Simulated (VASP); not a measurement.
Set up this calculation in VASP 6.6.1, as the native input.

* Task: single point
* Functional: PBE
* Potentials or basis: VASP PAW PBE potentials, release 64 (Ta_pv, Be, S)
* Cutoff: 520 eV
* k mesh: 10 × 10 × 10
* Occupations: tetrahedron
* Spin: collinear spin
* Starting moments: [1.1, 0.0, 0.0, 0.0, 0.0] μB
* Hubbard terms: Ta d U = 3.0 eV
* Dipole correction: no
* Further INCAR settings: ALGO = Normal; EDIFF = 1e-06; NBANDS = 28

The structure of TaBeS3 lies in POSCAR:

```
TaBeS3
1.0
    4.2506109294      0.0000000000      0.0000000000
    0.0000000000      4.2506109294      0.0000000000
    0.0000000000      0.0000000000      4.2506109294
Ta Be S
1 1 3
Direct
    0.0000000000      0.0000000000      0.0000000000
    0.5000000000      0.5000000000      0.5000000000
    0.0000000000      0.5000000000      0.5000000000
    0.5000000000      0.0000000000      0.5000000000
    0.5000000000      0.5000000000      0.0000000000
```

These files were run (other wordings do the same):

INCAR

```
SYSTEM = TaBeS3
PREC = Accurate ; ENCUT = 520
EDIFF = 1E-6 ; ISMEAR = -5
SIGMA = 0.1 ; LREAL = .False.
LASPH = .True. ; NELM = 150
ALGO = Normal ; ISIF = 2
LWAVE = .False. ; LCHARG = .False.
ISPIN = 2 ; MAGMOM = 1.1 0 0 0 0
LORBIT = 11 ; LMAXMIX = 4
LDAU = .True. ; LDAUTYPE = 2
LDAUL = 2 -1 -1 ; LDAUU = 3 0 0
LDAUJ = 0 0 0 ; LDAUPRINT = 1
GGA = PE ; NBANDS = 28
```

KPOINTS

```
Automatic mesh
0
Gamma
  10 10 10
  0 0 0
```

Potentials or basis: VASP PAW PBE potentials, release 64 (Ta_pv, Be, S).

Launch:

```console
$ cat potpaw_PBE.64/Ta_pv/POTCAR potpaw_PBE.64/Be/POTCAR potpaw_PBE.64/S/POTCAR > POTCAR
$ mpirun -np 1 vasp_std > vasp.out
```

It gave:

- Pressure: 2.7 GPa
- Net moment: 1.27 μB per cell
- Site moments: Ta +1.27; Be +0.02; S -0.12 μB
- Valence electrons inside the program's atomic spheres: Ta 8.28; Be 1.10; S 3.73

Caveat: tetrahedron occupations give inexact forces and stress in metals.

Run time: 6 min on 1 thread of Intel(R) Xeon(R) Platinum 8124M CPU @ 3.00GHz (Skylake/Cascade Lake), on a shared host, peak memory 0.34 GiB.
